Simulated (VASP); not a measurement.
# Sc (P4/nmm) in VASP: further runs

Sc is run at these levels: PBEsol; tasks: single point.

Program: VASP 6.6.1. These are calculated values, not measurements. Logs are shortened: lines on timing, memory, paths and dates and some standing lists are left out, and cuts for length are marked.

## 1. The cell of the first run

The structure is tetragonal, space group P4/nmm (No. 129). The conventional cell has a = 4.666 Å, b = 4.666 Å, c = 3.137 Å, α = 90.00°, β = 90.00°, γ = 90.00°. Within 3.4 Å of Sc (site symmetry -4m2) lie 14 Sc at 2.61 to 3.30 Å. Within 3.4 Å of Sc (site symmetry 4mm) lie 14 Sc at 2.61 to 3.39 Å.

## 2. Single point, PBEsol

Contents of INCAR:

```
SYSTEM = Sc
ALGO = Normal ; EDIFF = 1E-6
ENCUT = 500 ; GGA = PS
GGA_COMPAT = .False. ; ISIF = 2
ISMEAR = 0 ; LASPH = .True.
LCHARG = .False. ; LREAL = .False.
LWAVE = .False. ; NBANDS = 30
NELM = 120 ; PREC = Accurate
SIGMA = 0.1
```

Contents of KPOINTS:

```
k-points
0
Gamma
  5 5 7
  0 0 0
```

Contents of POSCAR:

```
Sc
1.0
    4.6660732446      0.0000000000      0.0000000000
    0.0000000000      4.6660732446      0.0000000000
    0.0000000000      0.0000000000      3.1370217585
Sc
4
Direct
    0.0000000000      0.0000000000      0.0000000000
    0.5000000000      0.5000000000      0.0000000000
    0.0000000000      0.5000000000      0.6250000000
    0.5000000000      0.0000000000      0.3750000000
```

Potentials or basis: VASP PAW PBE potentials, release 64 (Sc_sv).

The run is started by

```
> cat potpaw_PBE.64/Sc_sv/POTCAR > POTCAR
> mpirun -np 1 vasp_std > vasp.out
```

OUTCAR:

```text
SYSTEM = Sc
   EDIFF = 1E-6
   ENCUT = 500
   GGA = PS
   ISIF = 2
   ISMEAR = 0
   LASPH = .True.
   LREAL = .False.
   NELM = 120
   PREC = Accurate

 ion  position               nearest neighbor table
   1  0.000  0.000  0.000-   3 2.61   4 2.61   3 2.61   4 2.61   3 3.05   3 3.05   4 3.05   4 3.05
                             2 3.30   2 3.30   2 3.30   2 3.30
   2  0.500  0.500  0.000-   3 2.61   4 2.61   4 2.61   3 2.61   3 3.05   4 3.05   3 3.05   4 3.05
                             1 3.30   1 3.30   1 3.30   1 3.30
   3  0.000  0.500  0.625-   1 2.61   2 2.61   1 2.61   2 2.61   1 3.05   1 3.05   2 3.05   2 3.05
                             4 3.39   4 3.39   4 3.39   4 3.39
   4  0.500  0.000  0.375-   1 2.61   2 2.61   2 2.61   1 2.61   2 3.05   1 3.05   1 3.05   2 3.05
                             3 3.39   3 3.39   3 3.39   3 3.39

  LATTYP: Found a simple tetragonal cell.
 ALAT       =     4.6660732446
 C/A-ratio  =     0.6723044397

  Lattice vectors:

 A1 = (   4.6660732446,   0.0000000000,   0.0000000000)
 A2 = (   0.0000000000,   4.6660732446,   0.0000000000)
 A3 = (   0.0000000000,   0.0000000000,   3.1370217585)

Analysis of symmetry for initial positions (statically):
=====================================================================
 Subroutine PRICEL returns:
 Original cell was already a primitive cell.

 Routine SETGRP: Setting up the symmetry group for a
 simple tetragonal supercell.

 Subroutine GETGRP returns: Found 16 space group operations
 (whereof  8 operations were pure point group operations)
 out of a pool of 16 trial point group operations.

The static configuration has the point symmetry D_2d.
 The point group associated with its full space group is D_4h.

Analysis of symmetry for dynamics (positions and initial velocities):
=====================================================================
 Subroutine PRICEL returns:
 Original cell was already a primitive cell.

 Routine SETGRP: Setting up the symmetry group for a
 simple tetragonal supercell.

 Subroutine GETGRP returns: Found 16 space group operations
 (whereof  8 operations were pure point group operations)
 out of a pool of 16 trial point group operations.

The dynamic configuration has the point symmetry D_2d.
 The point group associated with its full space group is D_4h.

 Subroutine INISYM returns: Found 16 space group operations
 (whereof  8 operations are pure point group operations),
 and found     1 'primitive' translations

----------------------------------------------------------------------------------------

                                     Primitive cell

  volume of cell :      68.3000

  direct lattice vectors                    reciprocal lattice vectors
     4.666073245  0.000000000  0.000000000     0.214312967  0.000000000  0.000000000
     0.000000000  4.666073245  0.000000000     0.000000000  0.214312967  0.000000000
     0.000000000  0.000000000  3.137021758     0.000000000  0.000000000  0.318773690

  length of vectors
     4.666073245  4.666073245  3.137021758     0.214312967  0.214312967  0.318773690

  position of ions in fractional coordinates (direct lattice)
     0.000000000  0.000000000  0.000000000
     0.500000000  0.500000000  0.000000000
     0.000000000  0.500000000  0.625000000
     0.500000000  0.000000000  0.375000000

  ion indices of the primitive-cell ions
   primitive index   ion index
                 1           1
                 2           2
                 3           3
                 4           4

----------------------------------------------------------------------------------------

 KPOINTS: k-points

Automatic generation of k-mesh.
 Grid dimensions read from file:
 generate k-points for:    5    5    7

 Generating k-lattice:

  Cartesian coordinates                     Fractional coordinates (reciprocal lattice)
     0.042862593  0.000000000  0.000000000     0.200000000  0.000000000  0.000000000
     0.000000000  0.042862593  0.000000000     0.000000000  0.200000000  0.000000000
     0.000000000  0.000000000  0.045539099     0.000000000  0.000000000  0.142857143

  Length of vectors
     0.042862593  0.042862593  0.045539099

  Shift w.r.t. Gamma in fractional coordinates (k-lattice)
     0.000000000  0.000000000  0.000000000

 Subroutine IBZKPT returns following result:
 ===========================================

 Found     24 irreducible k-points:

 Following reciprocal coordinates:
            Coordinates               Weight
  0.000000  0.000000  0.000000      1.000000
  0.200000  0.000000  0.000000      4.000000
  0.400000  0.000000  0.000000      4.000000
  0.200000  0.200000  0.000000      4.000000
  0.400000  0.200000  0.000000      8.000000
  0.400000  0.400000  0.000000      4.000000
[... 16 lines left out ...]
  0.400000  0.200000  0.428571     16.000000
  0.400000  0.400000  0.428571      8.000000
   k-points           NKPTS =     24   k-points in BZ     NKDIM =     24   number of bands    NBANDS=     30
   number of dos      NEDOS =    301   number of ions     NIONS =      4
   total plane-waves  NPLWV =  31104
   dimension x,y,z NGX =    36 NGY =   36 NGZ =   24
   dimension x,y,z NGXF=    72 NGYF=   72 NGZF=   48
   ions per type =               4
   NGX,Y,Z   is equivalent  to a cutoff of  12.83, 12.83, 12.72 a.u.
   NGXF,Y,Z  is equivalent  to a cutoff of  25.65, 25.65, 25.44 a.u.
 SYSTEM =  Sc
   PREC   = accura    normal or accurate (medium, high low for compatibility)
   ISTART =      0    job   : 0-new  1-cont  2-samecut
   ICHARG =      2    charge: 1-file 2-atom 10-const
   ISPIN  =      1    spin polarized calculation?
   LNONCOLLINEAR =      F non collinear calculations
   LSORBIT =      F    spin-orbit coupling
   LASPH  =      T    aspherical Exc in radial PAW
   ENCUT  =  500.0 eV  36.75 Ry    6.06 a.u.   8.51  8.51  5.72*2*pi/ulx,y,z
   NELM   =    120;   NELMIN=  2; NELMDL= -5     # of ELM steps
   EDIFF  = 0.1E-05   stopping-criterion for ELM
   LREAL  =      F    real-space projection
[... 7 lines left out ...]
   TEBEG  =    0.0;   TEEND  =   0.0 temperature during run
   PSTRESS=    0.0 pullay stress
   NELECT =      44.0000    total number of electrons
   NUPDOWN=      -1.0000    fix difference up-down
   EMIN   =  10.00;   EMAX   =-10.00  energy-range for DOS
   EFERMI =   0.00;   METHOD = LEGACY
   ISMEAR =     0;   SIGMA  =   0.10  broadening in eV -4-tet -1-fermi 0-gaus
   EFERMI_NEDOS =   21; number of points for ismear=-14 and -15
   IALGO  =     38    algorithm
   IMIX   =      4    mixing-type and parameters
     AMIX     =   0.40;   BMIX     =  1.00
     AMIX_MAG =   1.60;   BMIX_MAG =  1.00
  volume/ion in A,a.u.               =      17.07       115.23
  Fermi-wavevector in a.u.,A,eV,Ry     =   1.413900  2.671885 27.199605  1.999115
  Thomas-Fermi vector in A             =   2.535498
   LORBIT       =      0    0 simple, 1 ext, 2 COOP (PROOUT), +10 PAW based schemes
   GGA     = PS    functional components
   LHFCALC =     F    Hartree Fock is set to
   AEXX    =    0.0000 exact exchange contribution
   IVDW    =     0    specifies the selected vdW correction
   LEPSILON=     F    determine dielectric tensor
   LRPA    =     F    only Hartree local field effects (RPA)
 non-spin polarized calculation
 Gauss-broadening in eV      SIGMA  =   0.10
  energy-cutoff  :      500.00
  volume of cell :       68.30
 maximum number of plane-waves:      1751
 NGX is ok and might be reduce to    36

 number of electron      43.9999976 magnetization

 Free energy of the ion-electron system (eV)
  ---------------------------------------------------
  ext. energy  EPLUGINS =         0.00000000
  ---------------------------------------------------
  free energy    TOTEN  =       -23.93254395 eV

  energy without entropy =      -23.91345420  energy(sigma->0) =      -23.92299907

 E-fermi :   6.0149     XC(G=0): -11.5946

 val. band max:        5.9523347642   @ k =   0.2000   0.2000   0.2857
 cond. band min:       6.0166757199   @ k =   0.0000   0.0000   0.2857
 fundamental gap:      0.0643409557
 Fermi energy:         6.0149323157

 k-point     1 :       0.0000    0.0000    0.0000
  band No.  band energies     occupation
      1     -42.6465      2.00000
      2     -42.3287      2.00000
      3     -42.3052      2.00000
      4     -42.0544      2.00000
      5     -22.1123      2.00000
      6     -22.1123      2.00000
[... 22 lines left out ...]
     29       8.8217      0.00000
     30       9.2496      0.00000

 k-point     2 :       0.2000    0.0000    0.0000
  band No.  band energies     occupation
      1     -42.6159      2.00000
      2     -42.3515      2.00000
      3     -42.2903      2.00000
      4     -42.0800      2.00000
      5     -22.0742      2.00000
      6     -21.9859      2.00000
[... 22 lines left out ...]
     29       8.6004      0.00000
     30       8.9177      0.00000

 k-point     3 :       0.4000    0.0000    0.0000
  band No.  band energies     occupation
      1     -42.5351      2.00000
      2     -42.4336      2.00000
      3     -42.2272      2.00000
      4     -42.1464      2.00000
      5     -21.9731      2.00000
      6     -21.8455      2.00000
[... 22 lines left out ...]
     29       8.6222      0.00000
     30       8.7635      0.00000

 k-point     4 :       0.2000    0.2000    0.0000
  band No.  band energies     occupation
      1     -42.5859      2.00000
      2     -42.3349      2.00000
      3     -42.3135      2.00000
      4     -42.1062      2.00000
      5     -21.9675      2.00000
      6     -21.9359      2.00000
[... 22 lines left out ...]
     29       8.3219      0.00000
     30       8.4264      0.00000

 k-point     5 :       0.4000    0.2000    0.0000
  band No.  band energies     occupation
      1     -42.5065      2.00000
      2     -42.4070      2.00000
      3     -42.2572      2.00000
      4     -42.1744      2.00000
      5     -21.8658      2.00000
      6     -21.7549      2.00000
[... 22 lines left out ...]
     29       8.1716      0.00000
     30       8.2436      0.00000
[... 526 lines left out ...]
     29       9.0270      0.00000
     30       9.3674      0.00000

 k-point    22 :       0.2000    0.2000    0.4286
  band No.  band energies     occupation
      1     -42.4698      2.00000
      2     -42.3177      2.00000
      3     -42.2785      2.00000
      4     -42.1379      2.00000
      5     -21.9052      2.00000
      6     -21.7379      2.00000
[... 22 lines left out ...]
     29       8.8958      0.00000
     30       9.0953      0.00000

 k-point    23 :       0.4000    0.2000    0.4286
  band No.  band energies     occupation
      1     -42.4172      2.00000
      2     -42.3531      2.00000
      3     -42.2474      2.00000
      4     -42.1877      2.00000
      5     -21.9184      2.00000
      6     -21.8259      2.00000
[... 22 lines left out ...]
     29       9.3340      0.00000
     30       9.5112      0.00000

 k-point    24 :       0.4000    0.4000    0.4286
  band No.  band energies     occupation
      1     -42.3660      2.00000
      2     -42.3118      2.00000
      3     -42.2909      2.00000
      4     -42.2384      2.00000
      5     -21.9537      2.00000
      6     -21.8690      2.00000
[... 22 lines left out ...]
     29       9.7573      0.00000
     30       9.8132      0.00000

------------------------ aborting loop because EDIFF is reached ----------------------------------------

  FORCE on cell =-STRESS in cart. coord.  units (eV):
  Direction    XX          YY          ZZ          XY          YZ          ZX
  --------------------------------------------------------------------------------------
  -------------------------------------------------------------------------------------
  Total       11.8064497     11.8064497      8.7576972      0.0000000      0.0000000      0.0000000
  in kB      276.9550372    276.9550372    205.4375727      0.0000000      0.0000000      0.0000000
  external PRESSURE =     253.1158824 kB  Pullay stress =       0.0000000 kB

 VOLUME and BASIS-vectors are now :
 -----------------------------------------------------------------------------
  energy-cutoff  :      500.00
  volume of cell :       68.30
      direct lattice vectors                 reciprocal lattice vectors
     4.666073245  0.000000000  0.000000000     0.214312967  0.000000000  0.000000000
     0.000000000  4.666073245  0.000000000     0.000000000  0.214312967  0.000000000
     0.000000000  0.000000000  3.137021758     0.000000000  0.000000000  0.318773690

 POSITION                                       TOTAL-FORCE (eV/Angst)
 -----------------------------------------------------------------------------------
      0.00000      0.00000      0.00000        -0.000000     -0.000000     -0.000000
      2.33304      2.33304      0.00000         0.000000      0.000000     -0.000000
      0.00000      2.33304      1.96064         0.000000     -0.000000     -0.689830
      2.33304      0.00000      1.17638        -0.000000     -0.000000      0.689830
 -----------------------------------------------------------------------------------
    total drift:                                0.000000      0.000000      0.000000

  FREE ENERGIE OF THE ION-ELECTRON SYSTEM (eV)
  ---------------------------------------------------
  free  energy   TOTEN  =       -23.9325439487 eV

  energy  without entropy=      -23.9134542010  energy(sigma->0) =      -23.92299907
```

Wall time 38 s (1 thread of Intel Xeon 8481C, shared host); peak memory 0.19 GiB.

Results:

```
Free energy            : -23.9325 eV
Pressure               : 25.3 GPa
Largest force          : 0.690 eV/Å
Band gap on the k mesh : zero (bands 22 and 23 overlap by 1.16 eV)
```

Forces in eV/Å, atoms in the order of the input:
```
Sc   0.000  0.000  0.000
Sc   0.000  0.000  0.000
Sc   0.000  0.000 -0.690
Sc   0.000  0.000  0.690
```

Stress tensor (GPa, compression positive):
```
27.70  0.00  0.00
 0.00 27.70  0.00
 0.00  0.00 20.54
```

Caveat: the stress differs along the axes, from 21 to 28 GPa; the PAW data sets were made with another functional, which shifts forces and pressure a little.

## 3. Single point, PBEsol

This run uses another cell than the first one, of 18.50 Å³/atom.

Contents of INCAR:

```
SYSTEM = Sc
PREC = Accurate ; ENCUT = 500
EDIFF = 1E-6 ; ISMEAR = 0
SIGMA = 0.1 ; LREAL = .False.
LASPH = .True. ; NELM = 120
ALGO = Normal ; ISIF = 2
LWAVE = .False. ; LCHARG = .False.
GGA = PS ; NBANDS = 30
GGA_COMPAT = .False.
```

Contents of KPOINTS:

```
Automatic mesh
0
Gamma
  5 5 7
  0 0 0
```

Contents of POSCAR:

```
Sc
1.0
    4.7922439801      0.0000000000      0.0000000000
    0.0000000000      4.7922439801      0.0000000000
    0.0000000000      0.0000000000      3.2218469041
Sc
4
Direct
    0.0000000000      0.0000000000      0.0000000000
    0.5000000000      0.5000000000      0.0000000000
    0.0000000000      0.5000000000      0.6250000000
    0.5000000000      0.0000000000      0.3750000000
```

Potentials or basis: VASP PAW PBE potentials, release 64 (Sc_sv).

The run is started by

```
> cat potpaw_PBE.64/Sc_sv/POTCAR > POTCAR
> mpirun -np 1 vasp_std > vasp.out
```

Wall time 44 s (1 thread of Intel Xeon 8481C, shared host); peak memory 0.19 GiB.

The run converged. Its results:

* Free energy: -24.6725 eV
* Pressure: 16.5 GPa
* Largest force: 0.890 eV/Å
* Band gap on the k mesh: zero (bands 22 and 23 overlap by 1.16 eV)

Forces in eV/Å, atoms in the order of the input:
```
Sc   0.000  0.000  0.000
Sc   0.000  0.000  0.000
Sc   0.000  0.000 -0.890
Sc   0.000  0.000  0.890
```

Stress tensor (GPa, compression positive):
```
18.80  0.00  0.00
 0.00 18.80  0.00
 0.00  0.00 12.01
```

Levels at points of the mesh, in eV from the Fermi level:
| k point | band 19 | band 20 | band 21 | band 22 | band 23 | band 24 | band 25 | band 26 |
| --- | --- | --- | --- | --- | --- | --- | --- | --- |
| (0.00, 0.00, 0.00) | -2.04 | -1.94 | -1.31 | 1.03 | 1.14 | 1.14 | 1.24 | 1.24 |

Caveat: the stress differs along the axes, from 12 to 19 GPa; the PAW data sets were made with another functional, which shifts forces and pressure a little.

The gap in the log of VASP goes by the Fermi energy; the results here count the filled bands.